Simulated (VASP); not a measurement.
# ZnO (P6_3mc) in VASP: single point with PBE

Aim: the single point of ZnO with PBE.

All numbers are computed with VASP 6.6.1; they aren't measurements. Logs are shortened: lines on timing, memory, paths and dates and some standing lists are left out, and cuts for length are marked.

### Step 1. The cell of the first run

It takes space group P6_3mc (No. 186, hexagonal). The conventional cell has a = 3.148 Å, b = 3.148 Å, c = 5.293 Å, α = 90.00°, β = 90.00°, γ = 120.00°. Within 2.6 Å of Zn (site symmetry 3m) lie 4 O at 1.93 to 2.01 Å. Within 2.6 Å of O (site symmetry 3m) lie 4 Zn at 1.93 to 2.01 Å.

### Step 2. Single point, PBE (strain -0.040 along x and y, +0.000 along z)

Input file INCAR:

```
SYSTEM = ZnO
PREC     = Accurate       ! precision mode
ENCUT    = 1340           ! plane-wave cutoff, eV
EDIFF    = 1E-6           ! SCF threshold, eV
ISMEAR   = 0              ! smearing method
SIGMA    = 0.05           ! smearing width, eV
LREAL    = .False.        ! projectors in reciprocal space
LASPH    = .True.         ! aspherical terms in the spheres
NELM     = 120            ! most SCF steps
ALGO     = Normal         ! electronic algorithm
ISIF     = 2              ! what is computed and relaxed
LWAVE    = .False.        ! write WAVECAR
LCHARG   = .False.        ! write CHGCAR
GGA      = PE             ! functional
NBANDS   = 26             ! bands
GGA_COMPAT= .False.
```

Input file KPOINTS:

```
regular mesh
0
Gamma
  12 12 6
  0 0 0
```

Input file POSCAR:

```
ZnO
1.0
    3.1482963083      0.0000000000      0.0000000000
   -1.5741481541      2.7265045816      0.0000000000
    0.0000000000      0.0000000000      5.2931304626
Zn O
2 2
Direct
    0.3333333333      0.6666666667      0.0015026881
    0.6666666667      0.3333333333      0.5015026881
    0.3333333333      0.6666666667      0.3805973119
    0.6666666667      0.3333333333      0.8805973119
```

Potentials or basis: VASP PAW PBE potentials, release 64 (Zn, O_h).

The run is started by

```bash
$ cat potpaw_PBE.64/Zn/POTCAR potpaw_PBE.64/O_h/POTCAR > POTCAR
$ mpirun -np 1 vasp_std > vasp.out
```

OUTCAR:

```text
SYSTEM = ZnO
   PREC = Accurate
   ENCUT = 1340
   EDIFF = 1E-6
   ISMEAR = 0
   LREAL = .False.
   LASPH = .True.
   NELM = 120
   ISIF = 2
   GGA = PE

 ion  position               nearest neighbor table
   1  0.333  0.667  0.002-   4 1.93   4 1.93   4 1.93   3 2.01
   2  0.667  0.333  0.502-   3 1.93   3 1.93   3 1.93   4 2.01
   3  0.333  0.667  0.381-   2 1.93   2 1.93   2 1.93   1 2.01
   4  0.667  0.333  0.881-   1 1.93   1 1.93   1 1.93   2 2.01

  LATTYP: Found a hexagonal cell.
 ALAT       =     3.1482963083
 C/A-ratio  =     1.6812681985

  Lattice vectors:

 A1 = (   3.1482963083,   0.0000000000,   0.0000000000)
 A2 = (  -1.5741481541,   2.7265045816,   0.0000000000)
 A3 = (   0.0000000000,   0.0000000000,   5.2931304626)

Analysis of symmetry for initial positions (statically):
=====================================================================
 Subroutine PRICEL returns:
 Original cell was already a primitive cell.

 Routine SETGRP: Setting up the symmetry group for a
 hexagonal supercell.

 Subroutine GETGRP returns: Found 12 space group operations
 (whereof  6 operations were pure point group operations)
 out of a pool of 24 trial point group operations.

The static configuration has the point symmetry C_3v.
 The point group associated with its full space group is C_6v.

Analysis of symmetry for dynamics (positions and initial velocities):
=====================================================================
 Subroutine PRICEL returns:
 Original cell was already a primitive cell.

 Routine SETGRP: Setting up the symmetry group for a
 hexagonal supercell.

 Subroutine GETGRP returns: Found 12 space group operations
 (whereof  6 operations were pure point group operations)
 out of a pool of 24 trial point group operations.

The dynamic configuration has the point symmetry C_3v.
 The point group associated with its full space group is C_6v.

 Subroutine INISYM returns: Found 12 space group operations
 (whereof  6 operations are pure point group operations),
 and found     1 'primitive' translations

----------------------------------------------------------------------------------------

                                     Primitive cell

  volume of cell :      45.4354

  direct lattice vectors                    reciprocal lattice vectors
     3.148296308  0.000000000  0.000000000     0.317632110  0.183384984  0.000000000
    -1.574148154  2.726504582  0.000000000     0.000000000  0.366769969  0.000000000
     0.000000000  0.000000000  5.293130463     0.000000000  0.000000000  0.188924117

  length of vectors
     3.148296308  3.148296308  5.293130463     0.366769969  0.366769969  0.188924117

  position of ions in fractional coordinates (direct lattice)
     0.333333333  0.666666667  0.001502688
     0.666666667  0.333333333  0.501502688
     0.333333333  0.666666667  0.380597312
     0.666666667  0.333333333  0.880597312

  ion indices of the primitive-cell ions
   primitive index   ion index
                 1           1
                 2           2
                 3           3
                 4           4

----------------------------------------------------------------------------------------

 KPOINTS: regular mesh

Automatic generation of k-mesh.
 Grid dimensions read from file:
 generate k-points for:   12   12    6

 Generating k-lattice:

  Cartesian coordinates                     Fractional coordinates (reciprocal lattice)
     0.026469343  0.015282082  0.000000000     0.083333333  0.000000000  0.000000000
     0.000000000  0.030564164  0.000000000     0.000000000  0.083333333  0.000000000
     0.000000000  0.000000000  0.031487353     0.000000000  0.000000000  0.166666667

  Length of vectors
     0.030564164  0.030564164  0.031487353

  Shift w.r.t. Gamma in fractional coordinates (k-lattice)
     0.000000000  0.000000000  0.000000000

 Subroutine IBZKPT returns following result:
 ===========================================

 Found     76 irreducible k-points:

 Following reciprocal coordinates:
            Coordinates               Weight
  0.000000  0.000000  0.000000      1.000000
  0.083333  0.000000  0.000000      6.000000
  0.166667  0.000000  0.000000      6.000000
  0.250000  0.000000  0.000000      6.000000
  0.333333 -0.000000  0.000000      6.000000
  0.416667 -0.000000  0.000000      6.000000
[... 16 lines left out ...]
  0.250000  0.000000  0.166667     12.000000
  0.333333 -0.000000  0.166667     12.000000
 [... further k-points ...]
   k-points           NKPTS =     76   k-points in BZ     NKDIM =     76   number of bands    NBANDS=     26
   number of dos      NEDOS =    301   number of ions     NIONS =      4
   total plane-waves  NPLWV = 102400
   dimension x,y,z NGX =    40 NGY =   40 NGZ =   64
   dimension x,y,z NGXF=    80 NGYF=   80 NGZF=  128
   ions per type =               2   2
   NGX,Y,Z   is equivalent  to a cutoff of  21.12, 21.12, 20.10 a.u.
   NGXF,Y,Z  is equivalent  to a cutoff of  42.24, 42.24, 40.20 a.u.
 SYSTEM =  ZnO
   PREC   = accura    normal or accurate (medium, high low for compatibility)
   ISTART =      0    job   : 0-new  1-cont  2-samecut
   ICHARG =      2    charge: 1-file 2-atom 10-const
   ISPIN  =      1    spin polarized calculation?
   LNONCOLLINEAR =      F non collinear calculations
   LSORBIT =      F    spin-orbit coupling
   LASPH  =      T    aspherical Exc in radial PAW
   ENCUT  = 1340.0 eV  98.49 Ry    9.92 a.u.   9.40  9.40 15.80*2*pi/ulx,y,z
   NELM   =    120;   NELMIN=  2; NELMDL= -5     # of ELM steps
   EDIFF  = 0.1E-05   stopping-criterion for ELM
   LREAL  =      F    real-space projection
   EDIFFG = 0.1E-04   stopping-criterion for IOM
   NSW    =      0    number of steps for IOM
   IBRION =     -1    ionic relax: 0-MD 1-quasi-New 2-CG
   NFREE  =      0    steps in history (QN), initial steepest desc. (CG)
   ISIF   =      2    stress and relaxation
   ISYM   =      2    0-nonsym 1-usesym 2-fastsym
   POTIM  = 0.5000    time-step for ionic-motion
   TEBEG  =    0.0;   TEEND  =   0.0 temperature during run
   PSTRESS=    0.0 pullay stress
   NELECT =      36.0000    total number of electrons
   NUPDOWN=      -1.0000    fix difference up-down
   EMIN   =  10.00;   EMAX   =-10.00  energy-range for DOS
   EFERMI =   0.00;   METHOD = LEGACY
   ISMEAR =     0;   SIGMA  =   0.05  broadening in eV -4-tet -1-fermi 0-gaus
   EFERMI_NEDOS =   21; number of points for ismear=-14 and -15
   IALGO  =     38    algorithm
   IMIX   =      4    mixing-type and parameters
     AMIX     =   0.40;   BMIX     =  1.00
     AMIX_MAG =   1.60;   BMIX_MAG =  1.00
  volume/ion in A,a.u.               =      11.36        76.65
  Fermi-wavevector in a.u.,A,eV,Ry     =   1.514878  2.862703 31.223383  2.294854
  Thomas-Fermi vector in A             =   2.624476
   LORBIT       =      0    0 simple, 1 ext, 2 COOP (PROOUT), +10 PAW based schemes
   GGA     = PE    functional components
   LHFCALC =     F    Hartree Fock is set to
   AEXX    =    0.0000 exact exchange contribution
   IVDW    =     0    specifies the selected vdW correction
   LEPSILON=     F    determine dielectric tensor
   LRPA    =     F    only Hartree local field effects (RPA)
 non-spin polarized calculation
 Gauss-broadening in eV      SIGMA  =   0.05
  energy-cutoff  :     1340.00
  volume of cell :       45.44
 maximum number of plane-waves:      5119
 NGX is ok and might be reduce to    40

 number of electron      36.0000001 magnetization

 Free energy of the ion-electron system (eV)
  ---------------------------------------------------
  ext. energy  EPLUGINS =         0.00000000
  ---------------------------------------------------
  free energy    TOTEN  =       -17.66205407 eV

  energy without entropy =      -17.66205407  energy(sigma->0) =      -17.66205407

 E-fermi :   2.3247     XC(G=0): -11.1671

 val. band max:        2.0290828730   @ k =   0.0000   0.0000   0.0000
 cond. band min:       2.8031762598   @ k =   0.0000   0.0000   0.0000
 fundamental gap:      0.7740933868
 Fermi energy:         2.3246575535

 k-point     1 :       0.0000    0.0000    0.0000
  band No.  band energies     occupation
      1     -16.5113      2.00000
      2     -15.7884      2.00000
      3      -4.1360      2.00000
      4      -3.9912      2.00000
      5      -3.9912      2.00000
      6      -3.9270      2.00000
[... 18 lines left out ...]
     25      16.7775      0.00000
     26      16.7775      0.00000

 k-point     2 :       0.0833    0.0000    0.0000
  band No.  band energies     occupation
      1     -16.4672      2.00000
      2     -15.7656      2.00000
      3      -4.0857      2.00000
      4      -4.0249      2.00000
      5      -3.9653      2.00000
      6      -3.9016      2.00000
[... 18 lines left out ...]
     25      16.2138      0.00000
     26      16.8733      0.00000

 k-point     3 :       0.1667    0.0000    0.0000
  band No.  band energies     occupation
      1     -16.3432      2.00000
      2     -15.7042      2.00000
      3      -4.1840      2.00000
      4      -3.8968      2.00000
      5      -3.8955      2.00000
      6      -3.8543      2.00000
[... 18 lines left out ...]
     25      15.9652      0.00000
     26      16.9268      0.00000

 k-point     4 :       0.2500    0.0000    0.0000
  band No.  band energies     occupation
      1     -16.1637      2.00000
      2     -15.6242      2.00000
      3      -4.3158      2.00000
      4      -3.9378      2.00000
      5      -3.8116      2.00000
      6      -3.6817      2.00000
[... 18 lines left out ...]
     25      15.9244      0.00000
     26      16.7245      0.00000
[... 496 lines left out ...]
      1     -16.3022      2.00000
      2     -15.7488      2.00000
      3      -4.2149      2.00000
      4      -4.0566      2.00000
      5      -3.8861      2.00000
      6      -3.8331      2.00000
[... 18 lines left out ...]
     25      15.7652      0.00000
     26      16.7283      0.00000

 k-point    23 :       0.2500    0.0000    0.1667
  band No.  band energies     occupation
      1     -16.1283      2.00000
      2     -15.6609      2.00000
      3      -4.3418      2.00000
      4      -4.0588      2.00000
      5      -3.7966      2.00000
      6      -3.6981      2.00000
[... 18 lines left out ...]
     25      15.9326      0.00000
     26      16.6146      0.00000

 k-point    24 :       0.3333   -0.0000    0.1667
  band No.  band energies     occupation
      1     -15.9389      2.00000
      2     -15.5807      2.00000
      3      -4.4105      2.00000
      4      -4.1046      2.00000
      5      -3.7199      2.00000
      6      -3.5383      2.00000
[... 18 lines left out ...]
     25      15.8734      0.00000
     26      16.6087      0.00000

 [... further k-points ...]

------------------------ aborting loop because EDIFF is reached ----------------------------------------

  FORCE on cell =-STRESS in cart. coord.  units (eV):
  Direction    XX          YY          ZZ          XY          YZ          ZX
  --------------------------------------------------------------------------------------
  -------------------------------------------------------------------------------------
  Total        5.0615540      5.0615540      1.9396655      0.0000000      0.0000000      0.0000000
  in kB      178.4843013    178.4843013     68.3979367      0.0000000      0.0000000      0.0000000
  external PRESSURE =     141.7888465 kB  Pullay stress =       0.0000000 kB

 VOLUME and BASIS-vectors are now :
 -----------------------------------------------------------------------------
  energy-cutoff  :     1340.00
  volume of cell :       45.44
      direct lattice vectors                 reciprocal lattice vectors
     3.148296308  0.000000000  0.000000000     0.317632110  0.183384984  0.000000000
    -1.574148154  2.726504582  0.000000000     0.000000000  0.366769969  0.000000000
     0.000000000  0.000000000  5.293130463     0.000000000  0.000000000  0.188924117

 POSITION                                       TOTAL-FORCE (eV/Angst)
 -----------------------------------------------------------------------------------
     -0.00000      1.81767      0.00795         0.000000     -0.000000      0.452398
      1.57415      0.90883      2.65452        -0.000000     -0.000000      0.452398
     -0.00000      1.81767      2.01455        -0.000000      0.000000     -0.452398
      1.57415      0.90883      4.66112         0.000000     -0.000000     -0.452398
 -----------------------------------------------------------------------------------
    total drift:                               -0.000000      0.000000      0.000925

  FREE ENERGIE OF THE ION-ELECTRON SYSTEM (eV)
  ---------------------------------------------------
  free  energy   TOTEN  =       -17.6620540708 eV

  energy  without entropy=      -17.6620540708  energy(sigma->0) =      -17.66205407
```

Run time: 2.6 min. Hardware: 1 thread of Intel Xeon 6975P-C (Granite Rapids), shared host; peak memory 0.52 GiB.

Results:

```
Free energy            : -17.6621 eV
Pressure               : 14.2 GPa
Largest force          : 0.452 eV/Å
Band gap on the k mesh : 0.77 eV
```

Forces in eV/Å, atoms in the order of the input:
```
Zn   0.000  0.000  0.452
Zn   0.000  0.000  0.452
O    0.000  0.000 -0.452
O    0.000  0.000 -0.452
```

Stress tensor (GPa, compression positive):
```
17.85  0.00  0.00
 0.00 17.85  0.00
 0.00  0.00  6.84
```

Caveat: the cell differs from its parent crystal (strain -0.040 along x and y, +0.000 along z); the stress differs along the axes, from 7 to 18 GPa; semilocal functionals underestimate gaps, and a narrow one can read as zero.
